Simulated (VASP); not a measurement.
Crystal: PbO.

```
CELL_PARAMETERS angstrom
4.03438 0.00000 0.00000
0.00000 4.03438 0.00000
0.00000 0.00000 4.99322
ATOMIC_POSITIONS crystal
Pb 0.00000 0.50000 0.23775
Pb 0.50000 0.00000 0.76225
O 0.00000 0.00000 0.00000
O 0.50000 0.50000 0.00000
```

```yaml
Program: VASP 6.6.1
Task: relaxation of cell and atoms
Functional: PBEsol
Potentials_or_basis: VASP PAW PBE potentials, release 64 (Pb_d, O)
Cutoff: 600 eV
k_mesh: 8 × 8 × 6
Occupations: gaussian, width 0.02 eV
Spin: no spin polarisation
```

At the start: pressure -1.9 GPa; volume 20.32 Å³/atom.

**Question.** Where does the relaxation end?

**Answer.** Over 9 steps the energy falls by 3.3 meV/atom and the volume is 20.05 Å³/atom (-1.3 %); space group P4/nmm (No. 129, to 0.1 Å) before and after.

The path:
| step | energy change (eV) | largest force (eV/Å) | pressure (GPa) | volume (Å³) |
| --- | --- | --- | --- | --- |
| 1 | 0.0000 | 0.2914 | -1.87 | 81.27 |
| 2 | -0.0021 | 0.3721 | 1.77 | 78.51 |
| 3 | -0.0114 | 0.0490 | -0.03 | 79.80 |
| 4 | -0.0121 | 0.0214 | -0.01 | 79.71 |
| 5 | -0.0125 | 0.0235 | 0.05 | 79.57 |
| 6 | -0.0125 | 0.0210 | 0.04 | 79.58 |
| 7 | -0.0126 | 0.0192 | 0.04 | 79.64 |
| 8 | -0.0128 | 0.0131 | 0.03 | 79.83 |
| 9 | -0.0130 | 0.0011 | 0.01 | 80.21 |

Final structure:
```
CELL_PARAMETERS angstrom
3.98885 0.00000 0.00000
0.00000 3.98885 0.00000
0.00000 0.00000 5.04126
ATOMIC_POSITIONS crystal
Pb 0.00000 0.50000 0.23520
Pb 0.50000 0.00000 0.76480
O 0.00000 0.00000 0.00000
O 0.50000 0.50000 0.00000
```

Caveat: the PAW data sets were made with another functional, which shifts forces and pressure a little.

Cost: the PBEsol cell relaxation behind this (4 atoms in its input) took 14 min of wall time on one MPI rank of Intel Xeon 8259CL. Command: `mpirun -np 1 vasp_std > vasp.out`. The host was shared with other jobs.
